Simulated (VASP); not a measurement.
Here is a VASP 6.6.1 calculation.

INCAR

```
SYSTEM = Ge
PREC = Accurate
ENCUT = 500
EDIFF = 1E-7
ISMEAR = -1
SIGMA = 0.05
LREAL = .False.
LASPH = .True.
NELM = 120
ALGO = Normal
ISIF = 3
LWAVE = .False.
LCHARG = .False.
GGA = PS
IBRION = 2
NSW = 80
EDIFFG = -0.03
GGA_COMPAT = .False.
NELMIN = 4
```

KPOINTS

```
Automatic mesh
0
Gamma
  7 7 7
  0 0 0
```

Contents of POSCAR:

```
Ge
1.0
    4.0006830000      0.0000000000      0.0000000000
    2.0003415000      3.4646931105      0.0000000000
    2.0003415000      1.1548977035      3.2665439909
Ge
2
Direct
    0.0000000000      0.0000000000      0.0000000000
    0.2500000000      0.2500000000      0.2500000000
```

Potentials or basis: VASP PAW PBE potentials, release 64 (Ge_d).

Launch:

```bash
$ cat potpaw_PBE.64/Ge_d/POTCAR > POTCAR
$ mpirun -np 1 vasp_std > vasp.out
```

Predict the relaxed volume.

22.87 Å³/atom.

Estimate the space group after relaxing (to 0.1 Å).

Fd-3m (No. 227).

Estimate the band gap on the k mesh.

zero (filled and empty bands touch).

What does it give for the relaxed cell?

a = 4.014 Å, b = 4.014 Å, c = 4.014 Å, α = 60.00°, β = 60.00°, γ = 60.00°.

Final structure:
```xyz
2
Lattice="4.0142 0.0000 0.0000 2.0071 3.4764 0.0000 2.0071 1.1588 3.2776" Properties=species:S:1:pos:R:3 pbc="T T T"
Ge    2.0071    3.4764    0.0000
Ge    2.0071    1.1588    0.8194
```

Caveat: semilocal functionals underestimate gaps, and a narrow one can read as zero; the PAW data sets were made with another functional, which shifts forces and pressure a little. Zero-point motion and thermal expansion aren't in these numbers.

Cost: the PBEsol cell relaxation behind this (2 atoms in its input) took 33 s of wall time on one MPI rank of Intel Xeon (Emerald Rapids). The host was shared with other jobs.
